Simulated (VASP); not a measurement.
Sr2SeS: relaxation of cell and atoms with LDA

The system is Sr2SeS.

```
CELL_PARAMETERS angstrom
2.17815 1.25756 7.12217
-2.17815 1.25756 7.12217
0.00000 -2.51511 7.12217
ATOMIC_POSITIONS crystal
Sr 0.24718 0.24718 0.24718
Sr 0.75282 0.75282 0.75282
Se 0.00000 0.00000 0.00000
S 0.50000 0.50000 0.50000
```

```
Program                : VASP 6.6.1
Task                   : relaxation of cell and atoms
Functional             : LDA
Potentials or basis    : VASP PAW LDA potentials, release 64 (Sr_sv, Se, S)
Cutoff                 : 600 eV
k mesh                 : 6 × 6 × 6
Occupations            : gaussian, width 0.01 eV
Spin                   : no spin polarisation
Dipole correction      : no
Further INCAR settings : ALGO = Normal; EDIFF = 1e-06; IBRION = 2; EDIFFG = -0.005; NSW = 60; ISIF = 3
```

* Relaxed volume: 27.31 Å³/atom
* Relaxed cell: a = 7.380 Å, b = 7.380 Å, c = 7.380 Å, α = 33.53°, β = 33.53°, γ = 33.53°
* Space group after relaxing (to 0.1 Å): R-3m (No. 166)
* Energy gained by relaxing: 20.9 meV/atom
* Ionic steps: 12
* Pressure after relaxing: 0.0 GPa
* Band gap on the k mesh: 1.93 eV (least direct gap 2.47 eV)

The path:
```
step  energy change (eV)  largest force (eV/Å)  pressure (GPa)  volume (Å³)
   1              0.0000                0.0102           -3.21       117.05
   2             -0.0784                0.0184            0.93       107.41
   3             -0.0836                0.0124            0.00       109.20
   4             -0.0835                0.0129            0.08       109.04
   5             -0.0836                0.0063           -0.01       109.24
   6             -0.0836                0.0065           -0.02       109.24
   7             -0.0836                0.0074           -0.01       109.21
   8             -0.0836                0.0079            0.00       109.19
   9             -0.0836                0.0075            0.02       109.20
  10             -0.0836                0.0074            0.01       109.20
  11             -0.0836                0.0061            0.02       109.21
  12             -0.0836                0.0017            0.01       109.22
```

Final structure:
```xyz
4
Lattice="2.1286 1.2290 6.9587 -2.1286 1.2290 6.9587 0.0000 -2.4579 6.9587" Properties=species:S:1:pos:R:3 pbc="T T T"
Sr    0.0000    0.0000    5.1591
Sr    0.0000    0.0000   15.7169
Se    0.0000    0.0000    0.0000
S     0.0000    0.0000   10.4380
```

Levels at points of the mesh, in eV from the valence-band top:
| k point | band 14 | band 15 | band 16 | band 17 | band 18 | band 19 |
| --- | --- | --- | --- | --- | --- | --- |
| (0.00, 0.00, 0.00) | -0.08 | 0.00 | 0.00 | 3.24 | 3.92 | 3.92 |
| (0.50, 0.00, 0.00) | -1.23 | -1.19 | -0.76 | 3.32 | 3.56 | 6.05 |
| (0.50, 0.50, 0.00) | -1.31 | -0.61 | -0.55 | 1.93 | 4.91 | 5.69 |
| (0.50, 0.50, 0.50) | -1.06 | -0.51 | -0.51 | 3.92 | 3.94 | 4.75 |

Run time: 13 min on 1 thread of Intel(R) Xeon(R) Platinum 8259CL CPU @ 2.50GHz (Skylake/Cascade Lake) (shared host), peak memory 0.46 GiB.

A k mesh can miss the band edges.
